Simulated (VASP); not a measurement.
A run of VASP 6.6.1 is set up as follows.

File INCAR:

```
PREC     = Accurate       # precision mode
ENCUT    = 600            # plane-wave cutoff, eV
EDIFF    = 1E-6           # SCF threshold, eV
ISMEAR   = 0              # smearing method
SIGMA    = 0.01           # smearing width, eV
LREAL    = False          # projectors in reciprocal space
LASPH    = True           # aspherical terms in the spheres
NELM     = 120            # most SCF steps
ALGO     = Normal         # electronic algorithm
ISIF     = 2              # what is computed and relaxed
LWAVE    = False          # write WAVECAR
LCHARG   = False          # write CHGCAR
GGA      = PE             # functional
NBANDS   = 19             # bands
GGA_COMPAT= False
```

Contents of KPOINTS:

```
Automatic mesh
0
Gamma
  6 6 6
```

POSCAR

```
ZrO2
1.0
    0.0000000000      2.5450727058      2.5450727058
    2.5450727058      0.0000000000      2.5450727058
    2.5450727058      2.5450727058      0.0000000000
Zr O
1 2
Direct
    0.0000000000      0.0000000000      0.0000000000
    0.7500000000      0.7500000000      0.7500000000
    0.2500000000      0.2500000000      0.2500000000
```

Potentials or basis: VASP PAW PBE potentials, release 64 (Zr_sv, O).

Run with:

```console
$ cat potpaw_PBE.64/Zr_sv/POTCAR potpaw_PBE.64/O/POTCAR > POTCAR
$ mpirun -np 1 vasp_std > vasp.out
```

Problem. Estimate the band gap on the k mesh.

Solution. 3.35 eV (least direct gap 3.80 eV).

Problem. What does it give for the pressure?

Solution. 3.8 GPa.

Caveat: the cell stands under pressure. A k mesh can miss the band edges.

Timing: the PBE single point behind this (3 atoms in its input) took 63 s on one MPI rank of AMD EPYC 7R43 (Zen 3). The host was shared with other jobs, which can slow a run.
